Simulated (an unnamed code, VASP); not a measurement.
Ga2AsP: VASP beside the unnamed code

File POSCAR:

```
Ga2AsP
1.0
    4.0504472395      0.0000000000      0.0000000000
    0.0000000000      3.9313280010      0.0000000000
    0.0000000000      0.0000000000      5.5531814462
P Ga As
1 2 1
Direct
    0.0000000000      0.0000000000      0.0016087595
    0.0000000000      0.5000000000      0.7566139500
    0.5000000000      0.0000000000      0.2397933275
    0.5000000000      0.5000000000      0.5019839630
```

File INCAR.step1:

```
SYSTEM = Ga2AsP
  ALGO = Normal
  EDIFF = 1E-4
  ENCUT = 520
  GGA = PE
  ISMEAR = 0
  LASPH = .True.
  LCHARG = .False.
  LREAL = .False.
  LWAVE = .True.
  NBANDS = 26
  NELM = 100
  PREC = Accurate
  SIGMA = 0.01
```

INCAR.step2

```
SYSTEM = Ga2AsP
  ALGO = Normal
  EDIFF = 1E-6
  ENCUT = 520
  ISIF = 2
  ISMEAR = 0
  ISTART = 1
  LASPH = .True.
  LCHARG = .True.
  LELF = .True.
  LMIXTAU = .True.
  LREAL = .False.
  LVHAR = .True.
  LWAVE = .False.
  METAGGA = R2SCAN
  NBANDS = 26
  NELM = 100
  PREC = Accurate
  SIGMA = 0.01
```

File KPOINTS:

```
k-points
0
Gamma
  6 6 6
  0 0 0
```

Input for the unnamed code:

```yaml
crystal:
  lattice:
    - [4.0504472395, 0.0, 0.0]
    - [0.0, 3.931328001, 0.0]
    - [0.0, 0.0, 5.5531814462]
  atoms:
    - { symbol: P, position: [0.0, 0.0, 0.0016087595] }
    - { symbol: Ga, position: [0.0, 0.5, 0.75661395] }
    - { symbol: As, position: [0.5, 0.5, 0.501983963] }
    - { symbol: Ga, position: [0.5, 0.0, 0.2397933275] }
kpoints:
  mp_grid: { grid: [6, 6, 6] }
  band_path:
    path:
      - [0.0, 0.0, 0.0]
      - [0.0, 0.5, 0.0]
      - [0.5, 0.5, 0.0]
      - [0.0, 0.0, 0.5]
      - [0.0, 0.5, 0.5]
      - [0.5, 0.5, 0.5]
    npoints: 1
hamiltonian:
  xc: r2scan
scf:
  occupations: { method: fixed }
  n_extra_bands: 5
output:
  forces: true
  stress: true
  eigenvalues: true
```

Change from the starting cell: uniaxial_x strain +3.0%.

Alike in both runs: task single point; functional r2SCAN; k mesh 6 × 6 × 6; no spin polarisation.

|  | VASP | unnamed code |
| --- | --- | --- |
| version | VASP 6.6.1 | unnamed code |
| potentials or method | VASP PAW PBE potentials, release 64 (P, Ga_d, As) | plane waves, PAW |
| plane-wave cutoff (eV) | 520 | 500 |
| occupations | gaussian, width 0.01 eV | fixed |
| valence electrons in the cell | 36 | 46 |

The unnamed code gave:

```
gap on the k mesh at the Fermi level (eV) : 1.23
pressure (GPa)                            : -2.2
rms of the force components (eV/Å)        : 0.001
```

Problem. What did VASP give for the same quantities?

Solution. gap on the k mesh at the Fermi level (eV): 1.21; pressure (GPa): -2.2; rms of the force components (eV/Å): 0.006.

VASP's potentials were made for PBE, not for r2SCAN. VASP's potentials hold 36 valence electrons a cell and the unnamed code's 46, so a difference there can come from the potentials and not from the codes.
